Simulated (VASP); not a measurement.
A run of VASP 6.6.1 is set up as follows.

INCAR

```
SYSTEM = Ni
PREC = Accurate ; ENCUT = 520
EDIFF = 1E-7 ; ISMEAR = -1
SIGMA = 0.1 ; LREAL = .False.
LASPH = .True. ; NELM = 60
ALGO = Normal ; ISIF = 2
LWAVE = .False. ; LCHARG = .True.
GGA = RE ; LELF = .True.
LVHAR = .True. ; NBANDS = 11
```

Contents of KPOINTS:

```
Automatic mesh
0
Gamma
  25 25 25
  0 0 0
```

The input POSCAR:

```
Ni
1.0
    0.0000000000      1.8151915940      1.8151915940
    1.8151915940      0.0000000000      1.8151915940
    1.8151915940      1.8151915940      0.0000000000
Ni
1
Direct
    0.0000000000      0.0000000000      0.0000000000
```

Potentials or basis: VASP PAW PBE potentials, release 64 (Ni).

Launch:

```console
$ cat potpaw_PBE.64/Ni/POTCAR > POTCAR
$ mpirun -np 1 vasp_std > vasp.out
```

(1) What does it give for the pressure?

(2) What does it give for the band gap on the k mesh?

Answers

(1) -11.5 GPa.

(2) zero (band 5 reaches 8.15 eV, above the bottom of band 6 at 7.32 eV).

Caveat: the PAW data sets were made with another functional, which shifts forces and pressure a little; the run has no spin polarisation.

Cost: the revPBE single point behind this took 39 s (wall time) on one MPI rank of Intel Xeon Platinum 8375C (Ice Lake). The host was shared, so the time is rough.
